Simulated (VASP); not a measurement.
## NaAt: single point with r2SCAN

The system is NaAt.

```xyz
2
Lattice="0.0000 3.2837 3.2837 3.2837 0.0000 3.2837 3.2837 3.2837 0.0000" Properties=species:S:1:pos:R:3 pbc="T T T"
Na    3.2837    3.2837    3.2837
At    0.0000    0.0000    0.0000
```

```yaml
Program: VASP 6.6.1
Task: single point
Functional: r2SCAN
Potentials_or_basis: VASP PAW PBE potentials, release 64 (Na_pv, At)
Cutoff: 520 eV
k_mesh: 6 × 6 × 6
Occupations: gaussian, width 0.05 eV
Spin: no spin polarisation
```

The pressure is 0.7 GPa. The band gap on the k mesh is 3.27 eV.

Levels at points of the mesh, in eV from the valence-band top:
| k point | band 5 | band 6 | band 7 | band 8 | band 9 | band 10 |
| --- | --- | --- | --- | --- | --- | --- |
| (0.00, 0.00, 0.00) | 0.00 | 0.00 | 0.00 | 3.27 | 8.11 | 8.11 |
| (0.50, 0.00, 0.00) | -2.45 | -0.34 | -0.34 | 4.90 | 7.64 | 7.64 |
| (0.50, 0.50, 0.00) | -2.18 | -0.88 | -0.88 | 4.59 | 5.57 | 10.62 |

Run time: 44 s on 1 thread of Intel(R) Xeon(R) 6975P-C (Granite Rapids), with other jobs on the host, peak memory 0.22 GiB.

Caveat: the PAW data sets were made with another functional, which shifts forces and pressure a little; spin-orbit coupling is left out, which moves the levels of the heavy elements.
